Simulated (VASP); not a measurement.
ZrB:

```
Zr B
1.0
     0.00000    2.45632    2.45632
     2.45632    0.00000    2.45632
     2.45632    2.45632    0.00000
Zr B
1 1
Cartesian
  2.4563 2.4563 2.4563
  0.0000 0.0000 0.0000
```

* Program: VASP 6.6.1
* Task: relaxation of cell and atoms
* Functional: PBE
* Dispersion: D4
* Potentials or basis: VASP PAW PBE potentials, release 64 (Zr_sv, B)
* Cutoff: 500 eV
* k mesh: 8 × 8 × 8
* Occupations: fermi-dirac, width 0.1 eV
* Spin: no spin polarisation

At the start: pressure -3.8 GPa; volume 14.82 Å³/atom.

Where does the relaxation end?

Over 3 steps the energy falls by 4.3 meV/atom and the volume is 14.47 Å³/atom (-2.4 %); space group Fm-3m (No. 225, to 0.1 Å) before and after.

Step by step:
| step | energy change (eV) | largest force (eV/Å) | pressure (GPa) | volume (Å³) |
| --- | --- | --- | --- | --- |
| 1 | 0.0000 | 0.0000 | -3.82 | 29.64 |
| 2 | 0.0027 | 0.0000 | 4.78 | 28.15 |
| 3 | -0.0086 | 0.0000 | -0.01 | 28.93 |

Final structure:
```xyz
2
Lattice="0.0000 2.4367 2.4367 2.4367 0.0000 2.4367 2.4367 2.4367 0.0000" Properties=species:S:1:pos:R:3 pbc="T T T"
Zr    2.4367    2.4367    2.4367
B     0.0000    0.0000    0.0000
```

Caveat: an odd number of electrons without spin polarisation forces a metal; a magnetic or distorted state may lie lower.

The PBE+D4 cell relaxation behind this (2 atoms in its input) took 35 s on one MPI rank of Intel Xeon 8481C. Launch command: `mpirun -np 1 vasp_std > vasp.out`. The host was shared with other jobs.
